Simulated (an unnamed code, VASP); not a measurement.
## Two plane-wave programs on GdCo3

Contents of INCAR:

```
ALGO     = Normal         # electronic algorithm
EDIFF    = 1E-7           # SCF threshold, eV
ENCUT    = 520            # plane-wave cutoff, eV
GGA      = PE             # functional
ISIF     = 2              # what is computed and relaxed
ISMEAR   = 0              # smearing method
ISPIN    = 2              # spin polarisation
LASPH    = T              # aspherical terms in the spheres
LCHARG   = F              # write CHGCAR
LDAU     = T              # DFT+U
LDAUJ    = 0 0          
LDAUL    = 3 -1           # shell
LDAUPRINT= 1            
LDAUTYPE = 2            
LDAUU    = 6 0            # U, eV
LMAXMIX  = 6              # l up to which the mixer works
LORBIT   = 11             # projections on sites
LREAL    = F              # projectors in reciprocal space
LWAVE    = F              # write WAVECAR
MAGMOM   = 7.88 -1.46 -1.46 -1.46 # initial moments
NBANDS   = 34             # bands
NELM     = 150            # most SCF steps
PREC     = Accurate       # precision mode
SIGMA    = 0.05           # smearing width, eV
```

File KPOINTS:

```
k-points
0
Gamma
  8 8 8
```

The input POSCAR:

```
GdCo3
1.0
    3.9188681032      0.0000000000      0.0000000000
    0.0000000000      3.9188681032      0.0000000000
    0.0000000000      0.0000000000      3.9188681032
Gd Co
1 3
Direct
    0.0000000000      0.0000000000      0.0000000000
    0.0000000000      0.5000000000      0.5000000000
    0.5000000000      0.5000000000      0.0000000000
    0.5000000000      0.0000000000      0.5000000000
```

Input for the unnamed code:

```yaml
crystal:
  lattice:
    - [3.9188681032, 0.0, 0.0]
    - [0.0, 3.9188681032, 0.0]
    - [0.0, 0.0, 3.9188681032]
  atoms:
    - { symbol: Gd, position: [0.0, 0.0, 0.0], spin: 7.87 }
    - { symbol: Co, position: [0.0, 0.5, 0.5], spin: -1.44 }
    - { symbol: Co, position: [0.5, 0.5, 0.0], spin: -1.44 }
    - { symbol: Co, position: [0.5, 0.0, 0.5], spin: -1.44 }
basis:
  ecutwfc: 420
  ecutrho_ratio: 4
kpoints:
  mp_grid: { grid: [8, 8, 8] }
hamiltonian:
  xc: pbe
  hubbard:
    sites:
      - { species: Gd, l: f, u_eff: 6.0, starting_ns: start.occupation_matrices }
    ns_hold: { iters: 6 }
scf:
  occupations: { method: gaussian, width: 0.05 }
  lower_state_search: "off"
output:
  forces: true
  stress: true
  eigenvalues: true
  populations: true
  hubbard: { sites: [{ species: Gd, l: f }] }
magnetization:
  spin_polarized: true
```

Alike in both runs: task single point; functional PBE; k mesh 8 × 8 × 8; occupations gaussian, width 0.05 eV; collinear spin; Hubbard terms Gd f U = 6.0 eV.

```csv
,VASP,unnamed code
version,VASP 6.6.1,unnamed code
potentials or method,"VASP PAW PBE potentials, release 64 (Gd, Co)","scalar-relativistic, plane waves, PAW"
plane-wave cutoff (eV),520,420
valence electrons in the cell,45,69
```

|  | VASP | unnamed code | unnamed code less VASP |
| --- | --- | --- | --- |
| gap on the k mesh at the Fermi level (eV) | none | none | - |
| pressure (GPa) | -2.2 | -2.0 | +0.15 |
| net moment per atom (μB) | 0.93 | 0.92 | -0.018 |
| size of the moment on the site where the two differ most (μB) | 7.05 | 7.17 | +0.110 |

Site moments also hang on the region over which each program counts them. The programs project onto different local orbitals, so the same U acts differently, and such runs can settle in different states. A gap of «none» marks a metal or a gap that the smearing closes. VASP's potentials hold 45 valence electrons a cell and the unnamed code's 69, so a difference there can come from the potentials and not from the codes. The unnamed code's warnings: filled band counts differ across k points.

Spin-orbit coupling is off throughout.

Cost of the runs:

- unnamed code: 18 s of wall time on 2 threads of an Arm Neoverse V1, started by `dft run input.yaml --threads 2 --pin off --max-ram 2662MiB --backend cpu --events-out ev --progress --plain --runs-dir out`.

Each run was timed once on a host shared with other jobs, which can slow it. A time includes anything else that the run computed. The unnamed code was a development build. These times show the scale of the cost.
